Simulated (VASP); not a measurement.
# Tc (P6_3/mmc) in VASP: notebook, part 2 of 2

VASP 6.6.1. The steps go on from the part before.

## (3) Electric field gradients, LDA (equal xx and yy strain of +2 %)

The input, INCAR:

```
  ALGO = Normal
  EDIFF = 1E-8
  ENCUT = 400
  GGA_COMPAT = False
  ISIF = 2
  ISMEAR = -1
  LASPH = True
  LCHARG = False
  LEFG = True
  LREAL = False
  LWAVE = False
  NBANDS = 20
  NELM = 120
  PREC = Accurate
  SIGMA = 0.08
```

The input, KPOINTS:

```
k-points
0
Gamma
  17 17 9
```

The input, POSCAR:

```
Tc
1.0
    2.7948001738      0.0000000000      0.0000000000
   -1.3974000869      2.4203679491      0.0000000000
    0.0000000000      0.0000000000      4.3980000000
Tc
2
Direct
    0.3333333333      0.6666666667      0.2500000000
    0.6666666667      0.3333333333      0.7500000000
```

Potentials or basis: VASP PAW LDA potentials, release 64 (Tc_pv).

Launch:

```
$ cat potpaw_LDA.64/Tc_pv/POTCAR > POTCAR
$ mpirun -np 1 vasp_std > vasp.out
```

OUTCAR:

```text
EDIFF = 1E-8
   ENCUT = 400
   ISIF = 2
   ISMEAR = -1
   LASPH = True
   LREAL = False
   NELM = 120
   PREC = Accurate

 ion  position               nearest neighbor table
   1  0.333  0.667  0.250-   2 2.73   2 2.73   2 2.73   2 2.73   2 2.73   2 2.73
   2  0.667  0.333  0.750-   1 2.73   1 2.73   1 2.73   1 2.73   1 2.73   1 2.73

  LATTYP: Found a hexagonal cell.
 ALAT       =     2.7948001738
 C/A-ratio  =     1.5736366561

  Lattice vectors:

 A1 = (   2.7948001738,   0.0000000000,   0.0000000000)
 A2 = (  -1.3974000869,   2.4203679491,   0.0000000000)
 A3 = (   0.0000000000,   0.0000000000,   4.3980000000)

Analysis of symmetry for initial positions (statically):
=====================================================================
 Subroutine PRICEL returns:
 Original cell was already a primitive cell.

 Routine SETGRP: Setting up the symmetry group for a
 hexagonal supercell.

 Subroutine GETGRP returns: Found 24 space group operations
 (whereof 12 operations were pure point group operations)
 out of a pool of 24 trial point group operations.

The static configuration has the point symmetry D_3d.
 The point group associated with its full space group is D_6h.

Analysis of symmetry for dynamics (positions and initial velocities):
=====================================================================
 Subroutine PRICEL returns:
 Original cell was already a primitive cell.

 Routine SETGRP: Setting up the symmetry group for a
 hexagonal supercell.

 Subroutine GETGRP returns: Found 24 space group operations
 (whereof 12 operations were pure point group operations)
 out of a pool of 24 trial point group operations.
[... 157 lines left out ...]
  band No.  band energies     occupation
      1     -27.3389      2.00000
      2     -26.3636      2.00000
      3     -26.3636      2.00000
      4     -26.1776      2.00000
      5     -26.1776      2.00000
      6     -26.0975      2.00000
[... 541 lines left out ...]
     19      22.2199      0.00000
     20      25.2321      0.00000

 [... further k-points ...]

------------------------ aborting loop because EDIFF is reached ----------------------------------------

  FORCE on cell =-STRESS in cart. coord.  units (eV):
  Direction    XX          YY          ZZ          XY          YZ          ZX
  --------------------------------------------------------------------------------------
  -------------------------------------------------------------------------------------
  Total       -4.5081851     -4.5081851     -3.7891503      0.0000000     -0.0000000      0.0000000
  in kB     -242.7867293   -242.7867293   -204.0633609      0.0000000     -0.0000000      0.0000000
  external PRESSURE =    -229.8789398 kB  Pullay stress =       0.0000000 kB

 VOLUME and BASIS-vectors are now :
 -----------------------------------------------------------------------------
  energy-cutoff  :      400.00
  volume of cell :       29.75
      direct lattice vectors                 reciprocal lattice vectors
     2.794800174  0.000000000  0.000000000     0.357807334  0.206580161  0.000000000
    -1.397400087  2.420367949  0.000000000     0.000000000  0.413160322  0.000000000
     0.000000000  0.000000000  4.398000000     0.000000000  0.000000000  0.227376080

 POSITION                                       TOTAL-FORCE (eV/Angst)
 -----------------------------------------------------------------------------------
     -0.00000      1.61358      1.09950        -0.000000     -0.000000      0.000000
      1.39740      0.80679      3.29850         0.000000      0.000000      0.000000
 -----------------------------------------------------------------------------------
    total drift:                               -0.000000      0.000000     -0.000000

  FREE ENERGIE OF THE ION-ELECTRON SYSTEM (eV)
  ---------------------------------------------------
  free  energy   TOTEN  =       -23.3299926765 eV

  energy  without entropy=      -23.2848316197  energy(sigma->0) =      -23.30741215

 Electric field gradients (V/A^2)
---------------------------------------------------------------------
 ion       V_xx      V_yy      V_zz      V_xy      V_xz      V_yz
---------------------------------------------------------------------
   1      12.074    12.073   -24.146    -0.000    -0.000    -0.000
   2      12.074    12.073   -24.146    -0.000    -0.000    -0.000
---------------------------------------------------------------------

 Electric field gradients after diagonalization (V/A^2)
 (convention: |V_zz| > |V_xx| > |V_yy|)
----------------------------------------------------------------------
 ion       V_xx      V_yy      V_zz     asymmetry (V_yy - V_xx)/ V_zz
----------------------------------------------------------------------
   1      12.074    12.073   -24.146       0.000
   2      12.074    12.073   -24.146       0.000
----------------------------------------------------------------------

           NMR quadrupolar parameters

 Cq : quadrupolar parameter    Cq=e*Q*V_zz/h
 eta: asymmetry parameters     (V_yy - V_xx)/ V_zz
 Q  : nuclear electric quadrupole moment in mb (millibarn)
----------------------------------------------------------------------
 ion       Cq(MHz)       eta       Q (mb)
----------------------------------------------------------------------
   1      -0.058       0.000       1.000
   2      -0.058       0.000       1.000
----------------------------------------------------------------------
```

OSZICAR:

```text
N       E                     dE             d eps       ncg     rms          rms(c)
DAV:   1     0.269550221275E+03    0.26955E+03   -0.14404E+04  6832   0.111E+03
DAV:   2    -0.186126385380E+02   -0.28816E+03   -0.28198E+03  7020   0.367E+02
DAV:   3    -0.249265915134E+02   -0.63140E+01   -0.62795E+01  7540   0.652E+01
DAV:   4    -0.249637663105E+02   -0.37175E-01   -0.37170E-01  7220   0.547E+00
DAV:   5    -0.249641316310E+02   -0.36532E-03   -0.36532E-03  7508   0.527E-01    0.192E+01
DAV:   6    -0.234901109861E+02    0.14740E+01   -0.29661E+00  7252   0.158E+01    0.533E+00
DAV:   7    -0.233429986731E+02    0.14711E+00   -0.35157E-01  7464   0.501E+00    0.819E-01
DAV:   8    -0.233299804850E+02    0.13018E-01   -0.85506E-03  6820   0.942E-01    0.137E-01
DAV:   9    -0.233299792417E+02    0.12433E-05   -0.16791E-04  7604   0.108E-01    0.309E-02
DAV:  10    -0.233299926535E+02   -0.13412E-04   -0.15255E-05  7256   0.294E-02    0.989E-03
DAV:  11    -0.233299927426E+02   -0.89090E-07   -0.91942E-07  7524   0.908E-03    0.229E-03
DAV:  12    -0.233299926732E+02    0.69382E-07   -0.15096E-07  7292   0.334E-03    0.189E-04
DAV:  13    -0.233299926765E+02   -0.32387E-08   -0.26116E-09  3840   0.410E-04
   1 F= -.23329993E+02 E0= -.23307412E+02  d E =-.451611E-01
```

It took 50 s on 1 thread of Intel Xeon 8481C, shared host; peak memory 0.16 GiB.

What came out:

| Quantity | Value |
| --- | --- |
| Free energy | -23.3300 eV |
| Pressure | -23.0 GPa |
| Band gap on the k mesh | zero (bands 13 and 14 overlap by 2.82 eV) |
| Largest electric field gradient by atom | Tc -24.1 V/Å² |

Stress tensor (GPa, compression positive):
```
-24.28   0.00   0.00
  0.00 -24.28   0.00
  0.00   0.00 -20.41
```

Electric field gradients, principal values (V/Å²):
```tsv
atom	least	middle	greatest (by size)
1 Tc	12.073	12.074	-24.146
2 Tc	12.073	12.074	-24.146
```

Caveat: the cell differs from its parent crystal (equal xx and yy strain of +2 %); the cell stands under tension; without QUAD_EFG the Cq values of the log hold for a quadrupole moment of 1 mb, not for the nuclei.

## (4) Electric field gradients, LDA (15.16 Å³/atom)

This run uses another cell than the first one, of 15.16 Å³/atom.

The input, INCAR:

```
PREC = Accurate
ENCUT = 400
EDIFF = 1E-8
ISMEAR = -1
SIGMA = 0.08
LREAL = False
LASPH = True
NELM = 120
ALGO = Normal
ISIF = 2
LWAVE = False
LCHARG = False
LEFG = True
NBANDS = 20
GGA_COMPAT = False
```

The input, KPOINTS:

```
regular mesh
0
Gamma
  17 17 9
```

The input, POSCAR:

```
Tc
1.0
    2.7937393072      0.0000000000      0.0000000000
   -1.3968696536      2.4194492116      0.0000000000
    0.0000000000      0.0000000000      4.4842571930
Tc
2
Direct
    0.3333333333      0.6666666667      0.2500000000
    0.6666666667      0.3333333333      0.7500000000
```

Potentials or basis: VASP PAW LDA potentials, release 64 (Tc_pv).

Launch:

```
$ cat potpaw_LDA.64/Tc_pv/POTCAR > POTCAR
$ mpirun -np 1 vasp_std > vasp.out
```

OUTCAR:

```text
PREC = Accurate
   ENCUT = 400
   EDIFF = 1E-8
   ISMEAR = -1
   LREAL = False
   LASPH = True
   NELM = 120
   ISIF = 2

 ion  position               nearest neighbor table
   1  0.333  0.667  0.250-   2 2.76   2 2.76   2 2.76   2 2.76   2 2.76   2 2.76
   2  0.667  0.333  0.750-   1 2.76   1 2.76   1 2.76   1 2.76   1 2.76   1 2.76

  LATTYP: Found a hexagonal cell.
 ALAT       =     2.7937393072
 C/A-ratio  =     1.6051093892

  Lattice vectors:

 A1 = (   2.7937393072,   0.0000000000,   0.0000000000)
 A2 = (  -1.3968696536,   2.4194492116,   0.0000000000)
 A3 = (   0.0000000000,   0.0000000000,   4.4842571930)

[... 764 lines left out ...]
  free  energy   TOTEN  =       -23.2484194059 eV

  energy  without entropy=      -23.2033861703  energy(sigma->0) =      -23.22590279

 Electric field gradients (V/A^2)
---------------------------------------------------------------------
 ion       V_xx      V_yy      V_zz      V_xy      V_xz      V_yz
---------------------------------------------------------------------
   1       8.219     8.219   -16.438    -0.001    -0.000    -0.000
   2       8.219     8.219   -16.438    -0.001    -0.000    -0.000
---------------------------------------------------------------------

 Electric field gradients after diagonalization (V/A^2)
 (convention: |V_zz| > |V_xx| > |V_yy|)
----------------------------------------------------------------------
 ion       V_xx      V_yy      V_zz     asymmetry (V_yy - V_xx)/ V_zz
----------------------------------------------------------------------
   1       8.219     8.218   -16.438       0.000
   2       8.219     8.218   -16.438       0.000
----------------------------------------------------------------------

           NMR quadrupolar parameters

 Cq : quadrupolar parameter    Cq=e*Q*V_zz/h
 eta: asymmetry parameters     (V_yy - V_xx)/ V_zz
 Q  : nuclear electric quadrupole moment in mb (millibarn)
----------------------------------------------------------------------
 ion       Cq(MHz)       eta       Q (mb)
----------------------------------------------------------------------
   1      -0.040       0.000       1.000
   2      -0.040       0.000       1.000
----------------------------------------------------------------------
```

Wall time 48 s (1 thread of Intel Xeon 8481C, shared host); peak memory 0.16 GiB.

What came out:

```
Free energy                             : -23.2484 eV
Pressure                                : -27.4 GPa
Band gap on the k mesh                  : zero (bands 13 and 14 overlap by 2.80 eV)
Largest electric field gradient by atom : Tc -16.4 V/Å²
```

Stress tensor (GPa, compression positive):
```
-26.77   0.00   0.00
  0.00 -26.77   0.00
  0.00   0.00 -28.57
```

Electric field gradients, principal values (V/Å²):
```
atom  least  middle  greatest (by size)
1 Tc  8.218   8.219             -16.438
2 Tc  8.218   8.219             -16.438
```

Caveat: the cell stands under tension; without QUAD_EFG the Cq values of the log hold for a quadrupole moment of 1 mb, not for the nuclei.

## (5) Overview

| cell | gap on the mesh (eV) | pressure (GPa) |
| --- | --- | --- |
| a = 2.767, b = 2.767, c = 4.398 Å, angles 90.0, 90.0, 120.0°, 2 atoms | none | -18.2 |
| a = 2.795, b = 2.795, c = 4.398 Å, angles 90.0, 90.0, 120.0°, 2 atoms | none | -23.0 |
| a = 2.794, b = 2.794, c = 4.484 Å, angles 90.0, 90.0, 120.0°, 2 atoms | none | -27.4 |

Alike in all rows: task electric field gradients; level LDA; potentials or basis VASP PAW LDA potentials, release 64 (Tc_pv); no spin polarisation; k mesh 17 × 17 × 9; cutoff (eV) 400; smearing fermi-dirac 0.08 eV.

Caveats: the cell stands under tension.

Total energies depend on the potentials used, so only differences within one code and one set of settings carry meaning.
